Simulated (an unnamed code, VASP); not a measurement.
Two plane-wave programs on H4C19

```
CELL_PARAMETERS angstrom
7.39800 0.00000 0.00000
-3.69900 6.40686 0.00000
0.00000 0.00000 12.00000
ATOMIC_POSITIONS crystal
C 0.99844 0.99873 0.06112
C 0.22037 0.10970 0.06087
C 0.99775 0.33233 0.06092
C 0.22104 0.44397 0.06101
C 0.99868 0.66631 0.06087
C 0.22013 0.77707 0.06096
C 0.33110 0.99898 0.06064
C 0.55441 0.11067 0.06015
C 0.33203 0.33300 0.06070
C 0.55345 0.44370 0.06022
C 0.33178 0.66539 0.06097
C 0.55369 0.77636 0.06094
C 0.66532 0.99965 0.06075
C 0.88678 0.11040 0.06100
C 0.66509 0.33205 0.05983
C 0.88702 0.44303 0.06046
C 0.66438 0.66564 0.06076
C 0.88772 0.77731 0.06096
C 0.60486 0.29712 0.34415
H 0.65374 0.45637 0.31685
H 0.45393 0.18868 0.30637
H 0.72128 0.25565 0.31776
H 0.59048 0.28777 0.43507
```

Alike in both runs: functional PBE; dispersion D3(BJ); k mesh 2 × 2 × 1; occupations fermi-dirac, width 0.05 eV; no spin polarisation.

The unnamed code relaxed the structure, and its values are those at the end. VASP's run is a single point on that final structure, the one shown.

|  | VASP | unnamed code |
| --- | --- | --- |
| version | VASP 6.6.1 | unnamed code |
| potentials or method | VASP PAW PBE potentials, release 64 (C, H) | scalar-relativistic, plane waves, PAW |
| plane-wave cutoff (eV) | 520 | 420 |
| valence electrons in the cell | 80 | 80 |

```csv
,VASP,unnamed code,unnamed code less VASP
rms of the force components (eV/Å),0.007,0.006,-0.0010
```

The unnamed code's warnings: xc potential rough in thin density.

The k mesh is coarse, so the values compare programs but aren't converged.

Cost of the runs:

|  | unnamed code | VASP |
| --- | --- | --- |
| wall time | 169 s | not given |
| run on | 1 thread | 1 core |
| processor | not recorded | Intel Xeon 8259CL |
| launch command | `dft run input.yaml --threads 1 --pin off --max-ram 3072MiB --backend cpu --events-out ev --progress --plain --runs-dir out` | `mpirun -np 1 vasp_std > vasp.out` |

Each time is that of a single run on a shared host, so it is rough. The unnamed code's time covers its whole relaxation, of 12 steps. The unnamed code was a development build.
